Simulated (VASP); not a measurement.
InSb2As3, 6 atoms in the cell. It takes space group P4/mmm (No. 123, tetragonal). Conventional cell: a = 3.490 Å, b = 3.490 Å, c = 11.383 Å, α = 90.00°, β = 90.00°, γ = 90.00°. In (site symmetry 4/mmm) has 8 Sb at 3.28 Å and 4 In at 3.49 Å and 2 As at 4.13 Å within 4.3 Å. Sb (site symmetry 4mm) has 5 As at 3.15 to 3.53 Å and 4 In at 3.28 Å and 4 Sb at 3.49 Å within 4.1 Å. As (site symmetry 4mm) has 9 As at 2.92 to 3.49 Å and 4 Sb at 3.15 Å within 3.8 Å. Within 3.8 Å of As (site symmetry 4/mmm) lie 12 As at 2.92 to 3.49 Å and 2 Sb at 3.53 Å. The cell was generated, and may not be a known phase.

| Quantity | Value |
| --- | --- |
| Program | VASP 6.6.1 |
| Task | single point |
| Functional | PBE |
| Potentials or basis | VASP PAW PBE potentials, release 64 (In_d, Sb, As) |
| Cutoff | 500 eV |
| k mesh | 4 × 4 × 2 |
| Occupations | gaussian, width 0.2 eV |
| Spin | no spin polarisation |
| Dipole correction | no |
| Further INCAR settings | ALGO = Normal; EDIFF = 1e-06; NBANDS = 28 |

Potentials or basis: VASP PAW PBE potentials, release 64 (In_d, Sb, As).

The run is started by

```console
$ cat potpaw_PBE.64/In_d/POTCAR potpaw_PBE.64/Sb/POTCAR potpaw_PBE.64/As/POTCAR > POTCAR
$ mpirun -np 1 vasp_std > vasp.out
```

Hardware: 1 thread of Intel Xeon 8481C, on a shared host.

How long does it take, and how much memory?

It took 54 s on 1 thread of Intel Xeon 8481C, with other jobs on the host, peak memory 0.27 GiB. Counts: scf iterations 12, k points 12.
